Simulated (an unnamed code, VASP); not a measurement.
**AlN in VASP and in the unnamed code**

File INCAR:

```
SYSTEM = AlN
  ALGO = Normal
  EDIFF = 1E-6
  ENCUT = 600
  GGA = PE
  GGA_COMPAT = .False.
  ISIF = 2
  ISMEAR = 0
  ISYM = 0
  LASPH = .True.
  LCHARG = .True.
  LELF = .True.
  LREAL = .False.
  LVHAR = .True.
  LWAVE = .False.
  NBANDS = 16
  NELM = 120
  PREC = Accurate
  SIGMA = 0.02
```

Contents of KPOINTS:

```
k-points
0
Gamma
  8 8 10
  0 0 0
```

File POSCAR:

```
AlN
1.0
    1.9996650917     -4.5139245760      0.0275350596
    1.9996650917      4.5139245760      0.0275350596
   -0.1040657858      0.0000000000      2.8378295648
Al N
2 2
Direct
    0.0871744400      0.9128255600      0.5000000000
    0.8022661338      0.1977338662      0.5000000000
    0.4759455342      0.1309263883      0.0025777899
    0.8690736117      0.5240544658      0.9974222101
```

Input for the unnamed code:

```yaml
crystal:
  lattice:
    - [1.9996650917, -4.513924576, 0.0275350596]
    - [1.9996650917, 4.513924576, 0.0275350596]
    - [-0.1040657858, 0.0, 2.8378295648]
  atoms:
    - { symbol: Al, position: [0.08717444, 0.91282556, 0.5] }
    - { symbol: Al, position: [0.8022661338, 0.1977338662, 0.5] }
    - { symbol: "N", position: [0.4759455342, 0.1309263883, 0.0025777899] }
    - { symbol: "N", position: [0.8690736117, 0.5240544658, 0.9974222101] }
  symmetry: { detect: false }
basis:
  ecutwfc: 420
kpoints:
  mp_grid: { grid: [8, 8, 10] }
hamiltonian:
  xc: pbe
scf:
  occupations: { method: gaussian, width: 0.02 }
  mixing: { preconditioner: local_kerker }
output:
  forces: true
  eigenvalues: true
  stress: true
```

Alike in both runs: task single point; functional PBE; k mesh 8 × 8 × 10; occupations gaussian, width 0.02 eV; no spin polarisation.

```csv
,VASP,unnamed code
version,VASP 6.6.1,unnamed code
potentials or method,"VASP PAW PBE potentials, release 64 (Al, N)","scalar-relativistic, plane waves, PAW"
plane-wave cutoff (eV),600,420
valence electrons in the cell,16,16
```

```tsv
	VASP	unnamed code	unnamed code less VASP
gap on the k mesh at the Fermi level (eV)	1.07	1.08	+0.013
pressure (GPa)	-0.3	0.0	+0.29
traceless stress, the component that is largest in VASP (GPa)	0.11	-0.01	-0.118
rms of the force components (eV/Å)	0.015	0.001	-0.0148
```

Atom by atom the forces differ by 0.015 eV/Å (rms over components). With one functional, cell and mesh, what is left measures potentials, basis and numerics.

Time and hardware:

|  | VASP | unnamed code |
| --- | --- | --- |
| wall time | not given | 17 s |
| run on | 1 core | 1 thread |
| processor | virtual AMD Turin | Arm Neoverse V2 |
| launch command | `mpirun -np 1 vasp_std > vasp.out` | `dft run input.yaml --threads 1 --pin off --max-ram 2560MiB --backend cpu --events-out ev --progress --plain --runs-dir out` |

Each time is that of a single run on a host shared with other jobs, which can slow it. A time includes anything else that the run computed. The unnamed code was a development build.
